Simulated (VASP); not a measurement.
# SnSe (Pnma) in VASP: notebook

SnSe is run at these levels: r2SCAN; tasks: single point.

Program: VASP 6.6.1. These are calculated values, not measurements. Logs are shortened: lines on timing, memory, paths and dates and some standing lists are left out, and cuts for length are marked.

## (1) The cell of the first run

It takes space group Pnma (No. 62, orthorhombic). Conventional cell: a = 11.857 Å, b = 4.171 Å, c = 4.632 Å, α = 90.00°, β = 90.00°, γ = 90.00°. Within 3.8 Å of Sn (site symmetry m) lie 6 Se at 2.75 to 3.66 Å and 2 Sn at 3.74 Å. Se (site symmetry m) has 6 Sn at 2.75 to 3.66 Å within 3.7 Å.

## (2) Single point, r2SCAN (epitaxial xy strain +1.0%)

POSCAR

```
SnSe
1.0
   11.8566505072      0.0000000000      0.0000000000
    0.0000000000      4.1707685649      0.0000000000
    0.0000000000      0.0000000000      4.6323153007
Sn Se
4 4
Direct
    0.6228570554      0.7500000000      0.3828628516
    0.8771429446      0.2500000000      0.8828628516
    0.3771429446      0.2500000000      0.6171371484
    0.1228570554      0.7500000000      0.1171371484
    0.1489717077      0.2500000000      0.5090710803
    0.6489717077      0.2500000000      0.9909289197
    0.3510282923      0.7500000000      0.0090710803
    0.8510282923      0.7500000000      0.4909289197
```

INCAR.step1

```
SYSTEM = SnSe
PREC = Accurate
ENCUT = 520
ISMEAR = 0
SIGMA = 0.01
LREAL = .False.
LASPH = .True.
NELM = 100
NBANDS = 50
GGA = PE
ALGO = Normal
EDIFF = 1E-4
LWAVE = .True.
LCHARG = .False.
```

INCAR.step2

```
SYSTEM = SnSe
PREC = Accurate
ENCUT = 520
EDIFF = 1E-7
ISMEAR = 0
SIGMA = 0.01
LREAL = .False.
LASPH = .True.
NELM = 100
ALGO = Normal
ISIF = 2
LWAVE = .False.
LCHARG = .False.
METAGGA = R2SCAN
LMIXTAU = .True.
NBANDS = 50
ISTART = 1
```

KPOINTS

```
regular mesh
0
Gamma
  2 6 6
  0 0 0
```

Potentials or basis: VASP PAW PBE potentials, release 64 (Sn_d, Se).

Run with:

```sh
$ cat potpaw_PBE.64/Sn_d/POTCAR potpaw_PBE.64/Se/POTCAR > POTCAR
$ cp INCAR.step1 INCAR
$ mpirun -np 1 vasp_std > vasp.out
$ cp INCAR.step2 INCAR
$ mpirun -np 1 vasp_std > vasp.out
```

OUTCAR:

```text
SYSTEM = SnSe
   PREC = Accurate
   ENCUT = 520
   EDIFF = 1E-7
   ISMEAR = 0
   LREAL = .False.
   LASPH = .True.
   NELM = 100
   ISIF = 2
   METAGGA = R2SCAN
   ISTART = 1

 ion  position               nearest neighbor table
   1  0.623  0.750  0.383-   8 2.75   6 2.78   6 2.78   3 3.74   3 3.74
   2  0.877  0.250  0.883-   6 2.75   8 2.78   8 2.78   4 3.74   4 3.74
   3  0.377  0.250  0.617-   5 2.75   7 2.78   7 2.78   1 3.74   1 3.74
   4  0.123  0.750  0.117-   7 2.75   5 2.78   5 2.78   2 3.74   2 3.74
   5  0.149  0.250  0.509-   3 2.75   4 2.78   4 2.78
   6  0.649  0.250  0.991-   2 2.75   1 2.78   1 2.78
   7  0.351  0.750  0.009-   4 2.75   3 2.78   3 2.78
   8  0.851  0.750  0.491-   1 2.75   2 2.78   2 2.78

  LATTYP: Found a simple orthorhombic cell.
 ALAT       =     4.1707685649
 B/A-ratio  =     1.1106622745
 C/A-ratio  =     2.8427975139

  Lattice vectors:

 A1 = (   0.0000000000,   4.1707685649,   0.0000000000)
 A2 = (   0.0000000000,   0.0000000000,   4.6323153007)
 A3 = (  11.8566505072,   0.0000000000,   0.0000000000)

Analysis of symmetry for initial positions (statically):
=====================================================================
 Subroutine PRICEL returns:
 Original cell was already a primitive cell.

 Routine SETGRP: Setting up the symmetry group for a
 simple orthorhombic supercell.

 Subroutine GETGRP returns: Found  8 space group operations
 (whereof  2 operations were pure point group operations)
 out of a pool of  8 trial point group operations.

The static configuration has the point symmetry S_2 .
 The point group associated with its full space group is D_2h.

Analysis of symmetry for dynamics (positions and initial velocities):
=====================================================================
 Subroutine PRICEL returns:
 Original cell was already a primitive cell.

 Routine SETGRP: Setting up the symmetry group for a
 simple orthorhombic supercell.

 Subroutine GETGRP returns: Found  8 space group operations
 (whereof  2 operations were pure point group operations)
 out of a pool of  8 trial point group operations.

The dynamic configuration has the point symmetry S_2 .
 The point group associated with its full space group is D_2h.

 Subroutine INISYM returns: Found  8 space group operations
 (whereof  2 operations are pure point group operations),
 and found     1 'primitive' translations

----------------------------------------------------------------------------------------

                                     Primitive cell

  volume of cell :     229.0742

  direct lattice vectors                    reciprocal lattice vectors
    11.856650507  0.000000000  0.000000000     0.084340852  0.000000000  0.000000000
     0.000000000  4.170768565  0.000000000     0.000000000  0.239763963  0.000000000
     0.000000000  0.000000000  4.632315301     0.000000000  0.000000000  0.215874770

  length of vectors
    11.856650507  4.170768565  4.632315301     0.084340852  0.239763963  0.215874770

  position of ions in fractional coordinates (direct lattice)
     0.622857055  0.750000000  0.382862852
     0.877142945  0.250000000  0.882862852
     0.377142945  0.250000000  0.617137148
     0.122857055  0.750000000  0.117137148
     0.148971708  0.250000000  0.509071080
     0.648971708  0.250000000  0.990928920
     0.351028292  0.750000000  0.009071080
     0.851028292  0.750000000  0.490928920

  ion indices of the primitive-cell ions
   primitive index   ion index
                 1           1
                 2           2
                 3           3
                 4           4
                 5           5
                 6           6
                 7           7
                 8           8

----------------------------------------------------------------------------------------

 KPOINTS: regular mesh

Automatic generation of k-mesh.
 Grid dimensions read from file:
 generate k-points for:    2    6    6

 Generating k-lattice:

  Cartesian coordinates                     Fractional coordinates (reciprocal lattice)
     0.042170426  0.000000000  0.000000000     0.500000000  0.000000000  0.000000000
     0.000000000  0.039960661  0.000000000     0.000000000  0.166666667  0.000000000
     0.000000000  0.000000000  0.035979128     0.000000000  0.000000000  0.166666667

  Length of vectors
     0.042170426  0.039960661  0.035979128

  Shift w.r.t. Gamma in fractional coordinates (k-lattice)
     0.000000000  0.000000000  0.000000000

 Subroutine IBZKPT returns following result:
 ===========================================

 Found     32 irreducible k-points:

 Following reciprocal coordinates:
            Coordinates               Weight
  0.000000  0.000000  0.000000      1.000000
  0.500000  0.000000  0.000000      1.000000
  0.000000  0.166667  0.000000      2.000000
  0.500000  0.166667  0.000000      2.000000
  0.000000  0.333333  0.000000      2.000000
  0.500000  0.333333  0.000000      2.000000
[... 16 lines left out ...]
  0.000000  0.500000  0.333333      2.000000
  0.500000  0.500000  0.333333      2.000000
 [... further k-points ...]
   k-points           NKPTS =     32   k-points in BZ     NKDIM =     32   number of bands    NBANDS=     50
   number of dos      NEDOS =    301   number of ions     NIONS =      8
   total plane-waves  NPLWV = 103680
   dimension x,y,z NGX =    90 NGY =   32 NGZ =   36
   dimension x,y,z NGXF=   180 NGYF=   64 NGZF=   72
   ions per type =               4   4
   NGX,Y,Z   is equivalent  to a cutoff of  12.62, 12.76, 12.92 a.u.
   NGXF,Y,Z  is equivalent  to a cutoff of  25.24, 25.51, 25.84 a.u.
 SYSTEM =  SnSe
   PREC   = accura    normal or accurate (medium, high low for compatibility)
   ISTART =      1    job   : 0-new  1-cont  2-samecut
   ICHARG =      0    charge: 1-file 2-atom 10-const
   ISPIN  =      1    spin polarized calculation?
   LNONCOLLINEAR =      F non collinear calculations
   LSORBIT =      F    spin-orbit coupling
   LASPH  =      T    aspherical Exc in radial PAW
   ENCUT  =  520.0 eV  38.22 Ry    6.18 a.u.  22.05  7.75  8.61*2*pi/ulx,y,z
   NELM   =    100;   NELMIN=  2; NELMDL=  0     # of ELM steps
   EDIFF  = 0.1E-06   stopping-criterion for ELM
   LREAL  =      F    real-space projection
   EDIFFG = 0.1E-05   stopping-criterion for IOM
   NSW    =      0    number of steps for IOM
   IBRION =     -1    ionic relax: 0-MD 1-quasi-New 2-CG
   NFREE  =      0    steps in history (QN), initial steepest desc. (CG)
   ISIF   =      2    stress and relaxation
   ISYM   =      2    0-nonsym 1-usesym 2-fastsym
   POTIM  = 0.5000    time-step for ionic-motion
   TEBEG  =    0.0;   TEEND  =   0.0 temperature during run
   PSTRESS=    0.0 pullay stress
   NELECT =      80.0000    total number of electrons
   NUPDOWN=      -1.0000    fix difference up-down
   EMIN   =  10.00;   EMAX   =-10.00  energy-range for DOS
   EFERMI =   0.00;   METHOD = LEGACY
   ISMEAR =     0;   SIGMA  =   0.01  broadening in eV -4-tet -1-fermi 0-gaus
   EFERMI_NEDOS =   21; number of points for ismear=-14 and -15
   IALGO  =     38    algorithm
   IMIX   =      4    mixing-type and parameters
     AMIX     =   0.40;   BMIX     =  1.00
     AMIX_MAG =   1.60;   BMIX_MAG =  1.00
  volume/ion in A,a.u.               =      28.63       193.23
  Fermi-wavevector in a.u.,A,eV,Ry     =   1.152868  2.178604 18.083552  1.329104
  Thomas-Fermi vector in A             =   2.289516
   LORBIT       =      0    0 simple, 1 ext, 2 COOP (PROOUT), +10 PAW based schemes
   METAGGA = R2SCAN    functional components
   LHFCALC =     F    Hartree Fock is set to
   AEXX    =    0.0000 exact exchange contribution
   IVDW    =     0    specifies the selected vdW correction
   LEPSILON=     F    determine dielectric tensor
   LRPA    =     F    only Hartree local field effects (RPA)
 non-spin polarized calculation
 Gauss-broadening in eV      SIGMA  =   0.01
  energy-cutoff  :      520.00
  volume of cell :      229.07
 maximum number of plane-waves:      6216
 NGX is ok and might be reduce to    90

 number of electron      79.9999994 magnetization

 Free energy of the ion-electron system (eV)
  ---------------------------------------------------
  ext. energy  EPLUGINS =         0.00000000
  ---------------------------------------------------
  free energy    TOTEN  =      -159.82419369 eV

  energy without entropy =     -159.82419369  energy(sigma->0) =     -159.82419369

 E-fermi :   4.5755     XC(G=0):  -9.8739

 val. band max:        4.4424608949   @ k =   0.0000   0.0000   0.3333
 cond. band min:       5.5501078715   @ k =   0.0000   0.3333   0.0000
 fundamental gap:      1.1076469766
 Fermi energy:         4.5755116015

 k-point     1 :       0.0000    0.0000    0.0000
  band No.  band energies     occupation
      1     -17.4032      2.00000
      2     -17.3938      2.00000
      3     -17.3864      2.00000
      4     -17.3857      2.00000
      5     -17.3835      2.00000
      6     -17.3822      2.00000
[... 42 lines left out ...]
     49       9.5441      0.00000
     50       9.7738      0.00000

 k-point     2 :       0.5000    0.0000    0.0000
  band No.  band energies     occupation
      1     -17.3993      2.00000
      2     -17.3993      2.00000
      3     -17.3854      2.00000
      4     -17.3854      2.00000
      5     -17.3827      2.00000
      6     -17.3827      2.00000
[... 42 lines left out ...]
     49       9.6251      0.00000
     50       9.6251      0.00000

 k-point     3 :       0.0000    0.1667    0.0000
  band No.  band energies     occupation
      1     -17.3990      2.00000
      2     -17.3940      2.00000
      3     -17.3894      2.00000
      4     -17.3872      2.00000
      5     -17.3811      2.00000
      6     -17.3811      2.00000
[... 1102 lines left out ...]
     49       9.5453      0.00000
     50       9.5453      0.00000

 k-point    24 :       0.5000    0.5000    0.3333
  band No.  band energies     occupation
      1     -17.4041      2.00000
      2     -17.4041      2.00000
      3     -17.4041      2.00000
      4     -17.4041      2.00000
      5     -17.3713      2.00000
      6     -17.3713      2.00000
[... 42 lines left out ...]
     49      10.3326      0.00000
     50      10.3326      0.00000

 [... further k-points ...]

------------------------ aborting loop because EDIFF is reached ----------------------------------------

  FORCE on cell =-STRESS in cart. coord.  units (eV):
  Direction    XX          YY          ZZ          XY          YZ          ZX
  --------------------------------------------------------------------------------------
  -------------------------------------------------------------------------------------
  Total       -0.3864733     -0.5823461      0.0015688      0.0000000     -0.0000000      0.0000000
  in kB       -2.7030487     -4.0730107      0.0109722      0.0000000     -0.0000000      0.0000000
  external PRESSURE =      -2.2550291 kB  Pullay stress =       0.0000000 kB

 VOLUME and BASIS-vectors are now :
 -----------------------------------------------------------------------------
  energy-cutoff  :      520.00
  volume of cell :      229.07
      direct lattice vectors                 reciprocal lattice vectors
    11.856650507  0.000000000  0.000000000     0.084340852  0.000000000  0.000000000
     0.000000000  4.170768565  0.000000000     0.000000000  0.239763963  0.000000000
     0.000000000  0.000000000  4.632315301     0.000000000  0.000000000  0.215874770

 POSITION                                       TOTAL-FORCE (eV/Angst)
 -----------------------------------------------------------------------------------
      7.38500      3.12808      1.77354        -0.015030      0.000000      0.014476
     10.39998      1.04269      4.08970         0.015030      0.000000      0.014476
      4.47165      1.04269      2.85877         0.015030      0.000000     -0.014476
      1.45667      3.12808      0.54262        -0.015030      0.000000     -0.014476
      1.76631      1.04269      2.35818        -0.006348      0.000000      0.013548
      7.69463      1.04269      4.59030        -0.006348      0.000000     -0.013548
      4.16202      3.12808      0.04202         0.006348     -0.000000      0.013548
     10.09035      3.12808      2.27414         0.006348      0.000000     -0.013548
 -----------------------------------------------------------------------------------
    total drift:                               -0.000000      0.000000      0.000000

  FREE ENERGIE OF THE ION-ELECTRON SYSTEM (eV)
  ---------------------------------------------------
  free  energy   TOTEN  =      -159.8241936893 eV

  energy  without entropy=     -159.8241936893  energy(sigma->0) =     -159.82419369
```

Wall time 17 min (1 thread of AMD EPYC 7R13, shared host); peak memory 0.52 GiB.

Results:

```
Free energy            : -159.8242 eV
Pressure               : -0.2 GPa
Largest force          : 0.021 eV/Å
Band gap on the k mesh : 1.11 eV (least direct gap 1.39 eV)
```

Forces on the atoms (eV/Å):
```
Sn  -0.015  0.000  0.014
Sn   0.015  0.000  0.014
Sn   0.015  0.000 -0.014
Sn  -0.015  0.000 -0.014
Se  -0.006  0.000  0.014
Se  -0.006  0.000 -0.014
Se   0.006  0.000  0.014
Se   0.006  0.000 -0.014
```

Levels at points of the mesh, in eV from the valence-band top:
```csv
k point,band 37,band 38,band 39,band 40,band 41,band 42,band 43,band 44
"(0.00, 0.00, 0.00)",-1.58,-1.01,-0.60,-0.23,1.18,3.07,3.09,3.13
"(0.50, 0.00, 0.00)",-1.78,-1.78,-0.39,-0.39,2.70,2.70,2.90,2.90
"(0.00, 0.50, 0.00)",-0.95,-0.95,-0.90,-0.90,1.62,1.62,1.64,1.64
"(0.50, 0.50, 0.00)",-1.03,-1.03,-1.03,-1.03,1.85,1.85,1.85,1.85
"(0.00, 0.00, 0.50)",-0.73,-0.73,-0.11,-0.11,1.65,1.65,2.11,2.11
"(0.50, 0.00, 0.50)",-0.52,-0.52,-0.12,-0.12,1.67,1.67,2.09,2.09
"(0.00, 0.50, 0.50)",-1.99,-1.99,-1.26,-1.26,3.04,3.04,3.30,3.30
"(0.50, 0.50, 0.50)",-1.40,-1.40,-1.40,-1.40,2.92,2.92,2.92,2.92
```

Caveat: the cell differs from its parent crystal (epitaxial xy strain +1.0%); the PAW data sets were made with another functional, which shifts forces and pressure a little; spin-orbit coupling is left out, which moves the levels of the heavy elements. A k mesh can miss the band edges.

(Continued in part 2 of 2.)
